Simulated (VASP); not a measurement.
Here is a VASP 6.6.1 calculation.

POSCAR

```
Li2CrCdS4
1.0
    4.3378894500      4.4028507800      0.0000000000
    4.3378894500     -4.4028507800      0.0000000000
    4.3445259700      0.0000000000     -4.3703886500
Cd Cr Li S
1 1 2 4
Direct
    0.0054000000      0.9946000000      0.5000000000
    0.2550500000      0.7449500000      0.0000000000
    0.7966000000      0.2034000000      0.0000000000
    0.5373000000      0.4627000000      0.5000000000
    0.6156000000      0.8502000000      0.9741000000
    0.1498000000      0.3844000000      0.0259000000
    0.3335000000      0.0803000000      0.5618000000
    0.9197000000      0.6665000000      0.4382000000
```

The input INCAR.step1:

```
SYSTEM = Li2CrCdS4
ALGO = Normal
EDIFF = 1E-4
ENCUT = 520
GGA = PE
ISMEAR = -1
LASPH = .True.
LCHARG = .False.
LREAL = .False.
LWAVE = .True.
NBANDS = 37
NELM = 100
PREC = Accurate
SIGMA = 0.1
```

INCAR.step2

```
SYSTEM = Li2CrCdS4
ALGO = Normal
EDIFF = 1E-7
ENCUT = 520
ISIF = 2
ISMEAR = -1
ISTART = 1
LASPH = .True.
LCHARG = .True.
LELF = .True.
LMIXTAU = .True.
LREAL = .False.
LVHAR = .True.
LWAVE = .False.
METAGGA = R2SCAN
NBANDS = 37
NELM = 100
PREC = Accurate
SIGMA = 0.1
```

The input KPOINTS:

```
k-points
0
Gamma
  4 4 4
  0 0 0
```

Potentials or basis: VASP PAW PBE potentials, release 64 (Cd, Cr_pv, Li_sv, S).

Command:

```bash
$ cat potpaw_PBE.64/Cd/POTCAR potpaw_PBE.64/Cr_pv/POTCAR potpaw_PBE.64/Li_sv/POTCAR potpaw_PBE.64/S/POTCAR > POTCAR
$ cp INCAR.step1 INCAR
$ mpirun -np 1 vasp_std > vasp.out
$ cp INCAR.step2 INCAR
$ mpirun -np 1 vasp_std > vasp.out
```

**Question.** Estimate the band gap on the k mesh.

**Answer.** Zero (bands 27 and 28 overlap by 0.37 eV).

**Question.** Estimate the largest force.

**Answer.** 2.378 eV/Å.

Forces on the atoms (eV/Å):
```
Cd   0.000 -0.041  0.000
Cr   0.000 -0.065  0.000
Li   0.000 -0.157  0.000
Li   0.000 -0.262  0.000
S   -0.760 -1.162 -1.790
S    0.760 -1.162  1.790
S    1.710  1.425 -0.839
S   -1.710  1.425  0.839
```

Caveat: the PAW data sets were made with another functional, which shifts forces and pressure a little; the run has no spin polarisation. With open d or f shells a metallic result of r2SCAN can be an artefact of self-interaction; +U or a hybrid may open a gap.

Time and hardware: the r2SCAN single point behind this (8 atoms in its input) took 10 min (wall time) on one MPI rank of Intel Xeon Platinum 8488C (Sapphire Rapids). The host was shared with other jobs, which can slow a run.
